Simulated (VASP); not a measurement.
Sr:

```
Sr
1.0
     0.00000    2.37723    2.37723
     2.37723    0.00000    2.37723
     2.37723    2.37723    0.00000
Sr
1
Direct
  0.00000 0.00000 0.00000
```

- Program: VASP 6.6.1
- Task: relaxation of cell and atoms
- Functional: PBE
- Potentials or basis: VASP PAW PBE potentials, release 64 (Sr_sv)
- Cutoff: 600 eV
- k mesh: 8 × 8 × 8
- Occupations: gaussian, width 0.1 eV
- Spin: no spin polarisation

At the start: pressure 24.3 GPa; volume 26.87 Å³/atom.

Task: Where does the relaxation end?

Result: Over 4 steps the energy falls by 1322.6 meV/atom and the volume is 54.11 Å³/atom (+101.4 %); space group Fm-3m (No. 225, to 0.1 Å) before and after.

Step by step:
| step | energy change (eV) | largest force (eV/Å) | pressure (GPa) | volume (Å³) |
| --- | --- | --- | --- | --- |
| 1 | 0.0000 | 0.0000 | 24.30 | 26.87 |
| 2 | -1.2596 | 0.0000 | 2.70 | 46.04 |
| 3 | -1.3162 | 0.0000 | 0.73 | 51.58 |
| 4 | -1.3226 | 0.0000 | 0.11 | 54.11 |

Final structure:
```yaml
crystal:
  lattice:
    - [0.00000, 3.00202, 3.00202]
    - [3.00202, 0.00000, 3.00202]
    - [3.00202, 3.00202, 0.00000]
  atoms:
    - { symbol: Sr, position: [0.00000, 0.00000, 0.00000] }
```

Caveat: the volume moved by over 15 % at a fixed basis, so the end points are rough.

Run time: the PBE cell relaxation behind this took 21 s on one MPI rank of AMD EPYC 9R45 (Zen 5). Command: `mpirun -np 1 vasp_std > vasp.out`. The host was shared with other jobs.
